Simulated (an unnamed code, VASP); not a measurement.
**Cs2LiScF6: VASP beside the unnamed code**

The input INCAR:

```
SYSTEM = Cs2LiScF6
PREC = Accurate ; ENCUT = 520
EDIFF = 1E-7 ; ISMEAR = 0
SIGMA = 0.05 ; LREAL = .False.
LASPH = .True. ; NELM = 100
ALGO = Normal ; ISIF = 2
LWAVE = .False. ; LCHARG = .False.
GGA = PS ; NBANDS = 48
```

Contents of KPOINTS:

```
Automatic mesh
0
Gamma
  6 6 6
  0 0 0
```

The input POSCAR:

```
Cs2LiScF6
1.0
    0.0000000000      4.2963951983      4.2963951983
    4.2963951983      0.0000000000      4.2963951983
    4.2963951983      4.2963951983      0.0000000000
Cs Li Sc F
2 1 1 6
Direct
    0.7500392650      0.7499607350      0.7500392650
    0.2500392650      0.2499607350      0.2500392650
    0.5048408472      0.4951591528      0.5048408472
    0.0047345267     -0.0047345267      0.0047345267
    0.7579434585      0.2420565415      0.2315826447
    0.2315826447      0.2420565415      0.7579434585
    0.2315826447      0.7684173553      0.7579434585
    0.2405329879      0.7594670121      0.2405329879
    0.7668938017      0.2331061983      0.7668938017
    0.7579434585      0.7684173553      0.2315826447
```

Input for the unnamed code:

```yaml
crystal:
  lattice:
    - [0.0, 4.2963951983, 4.2963951983]
    - [4.2963951983, 0.0, 4.2963951983]
    - [4.2963951983, 4.2963951983, 0.0]
  atoms:
    - { symbol: Cs, position: [0.750039265, 0.749960735, 0.750039265] }
    - { symbol: Cs, position: [0.250039265, 0.249960735, 0.250039265] }
    - { symbol: Li, position: [0.5048408472, 0.4951591528, 0.5048408472] }
    - { symbol: Sc, position: [0.0047345267, -0.0047345267, 0.0047345267] }
    - { symbol: F, position: [0.7579434585, 0.2420565415, 0.2315826447] }
    - { symbol: F, position: [0.2315826447, 0.2420565415, 0.7579434585] }
    - { symbol: F, position: [0.2315826447, 0.7684173553, 0.7579434585] }
    - { symbol: F, position: [0.2405329879, 0.7594670121, 0.2405329879] }
    - { symbol: F, position: [0.7668938017, 0.2331061983, 0.7668938017] }
    - { symbol: F, position: [0.7579434585, 0.7684173553, 0.2315826447] }
basis:
  ecutwfc: 420
kpoints:
  mp_grid: { grid: [6, 6, 6] }
hamiltonian:
  xc: pbesol
scf:
  occupations: { method: gaussian, width: 0.05 }
output:
  forces: true
  stress: true
  eigenvalues: true
```

Change from the starting cell: mode 22 (244.7 1/cm) frozen in, largest displacement +0.045 Å.

Alike in both runs: task single point; functional PBEsol; k mesh 6 × 6 × 6; occupations gaussian, width 0.05 eV; no spin polarisation.

|  | VASP | unnamed code |
| --- | --- | --- |
| version | VASP 6.6.1 | unnamed code |
| potentials or method | VASP PAW PBE potentials, release 64 (Cs_sv, Li_sv, Sc_sv, F) | scalar-relativistic, plane waves, PAW |
| plane-wave cutoff (eV) | 520 | 420 |
| valence electrons in the cell | 74 | 74 |

```tsv
	VASP	unnamed code	unnamed code less VASP
gap on the k mesh at the Fermi level (eV)	6.72	6.75	+0.030
least direct gap on the mesh (eV)	6.73	6.76	+0.030
rms of the force components (eV/Å)	0.111	0.108	-0.0034
```

VASP's potentials were made for PBE, not for PBEsol. Atom by atom the forces differ by 0.036 eV/Å (rms over components). With one functional, cell and mesh, what is left measures potentials, basis and numerics.

Spin-orbit coupling is off throughout. Noted on VASP's run: the cutoff is under 1.25 times that of the potentials, so the pressure is a little rough.

How long it took:

- unnamed code: 10 s of wall time on 2 threads of an Arm Neoverse V1, started by `dft run input.yaml --threads 2 --pin off --max-ram 5120MiB --backend cpu --events-out ev --progress --plain --runs-dir out`.

Each run was timed once on a host shared with other jobs, which can slow it. A time includes anything else that the run computed. The unnamed code was a development build.
